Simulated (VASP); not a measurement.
WSe2:

```xyz
6
Lattice="-3.2712 0.0000 0.0000 -1.6356 -2.8329 0.0000 -2.4534 -1.4164 13.2207" Properties=species:S:1:pos:R:3 pbc="T T T"
W    -1.6356   -0.9443    7.4472
W    -3.2712   -1.8886    0.8369
Se   -1.6356   -0.9443   12.3836
Se   -3.2712   -1.8886    5.7733
Se   -1.6356   -0.9443    2.5108
Se   -3.2712   -1.8886    9.1211
```

This cell differs from its parent crystal: the part above a cut slid along it.

Base run:

| Property | Result |
| --- | --- |
| Program | VASP 6.6.1 |
| Functional | PBEsol |
| Potentials or basis | VASP PAW PBE potentials, release 64 (W_sv, Se) |
| Cutoff | 520 eV |
| k mesh | 9 × 9 × 2 |
| Occupations | gaussian, width 0.05 eV |
| Spin | no spin polarisation |

Its results: band gap on the k mesh zero (filled and empty bands touch); pressure 16.6 GPa; largest force 18.733 eV/Å.

**Question.** The run is repeated on the same cell with these changes: further incar settings from ALGO = Normal; EDIFF = 1e-06; NBANDS = 35 to ALGO = Normal; EDIFF = 1e-07; NBANDS = 35; hubbard terms from none to W d U = 3.0 eV. What comes out?

**Answer.** Band gap on the k mesh 0.02 eV (least direct gap 0.31 eV); pressure 18.6 GPa; largest force 19.067 eV/Å.

Caveats: the PAW data sets were made with another functional, which shifts forces and pressure a little; spin-orbit coupling is left out, which moves the levels of the heavy elements; this functional lacks dispersion, which binds layers or chains, so the pressure and a relaxed spacing across them are unreliable; the stress differs along the axes, from 3 to 36 GPa (at least some runs); the stress differs along the axes, from 5 to 39 GPa (at least some runs); the smearing spreads over this small gap (at least some runs).

A k mesh can miss the band edges.

Wall times with 6 atoms in the input: PBEsol single point, 2.2 min on one MPI rank of AMD EPYC 9R45 (Zen 5); PBEsol+U single point, 3 min on one MPI rank of Intel Xeon Platinum 8488C (Sapphire Rapids). Launch command: `mpirun -np 1 vasp_std > vasp.out`. This isn't a like-for-like benchmark. The hosts were shared, so the times are rough.
